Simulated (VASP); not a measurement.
Crystal: InGaP2.

```
CELL_PARAMETERS angstrom
4.00433 0.00000 0.00000
0.00000 4.00433 0.00000
0.00000 0.00000 5.71260
ATOMIC_POSITIONS crystal
Ga 0.00000 0.00000 0.00000
P 0.00000 0.50000 0.22865
P 0.50000 0.00000 0.77135
In 0.50000 0.50000 0.50000
```

Program: VASP 6.6.1. Alike in all runs: task single point; no spin polarisation; cell as given; smearing gaussian 0.01 eV.

**Question.** Order these runs on this cell by their pressure, lowest first.
A. level LDA; potentials or basis VASP PAW LDA potentials, release 64 (Ga_d, P, In_d); k mesh 4 × 4 × 2; cutoff (eV) 500
B. level PBE; potentials or basis VASP PAW PBE potentials, release 64 (Ga_d, P, In_d); k mesh 6 × 6 × 4; cutoff (eV) 500
C. level r2SCAN; potentials or basis VASP PAW PBE potentials, release 64 (Ga_d, P, In_d); k mesh 4 × 4 × 2; cutoff (eV) 550

**Answer.** A (-2.7 GPa), C (-0.1 GPa), B (2.0 GPa).

Caveats: some runs use coarse meshes; spin-orbit coupling is left out, which moves the levels of the heavy elements; semilocal functionals underestimate gaps, and a narrow one can read as zero (at least some runs); the PAW data sets were made with another functional, which shifts forces and pressure a little (at least some runs).

Wall times with 4 atoms in the input: LDA single point, 24 s; PBE single point, 69 s; r2SCAN single point, 96 s. They ran on one MPI rank of Intel Xeon 8481C. Launch command: `mpirun -np 1 vasp_std > vasp.out`. The times give a sense of scale, and aren't a controlled comparison. The hosts were shared with other jobs.
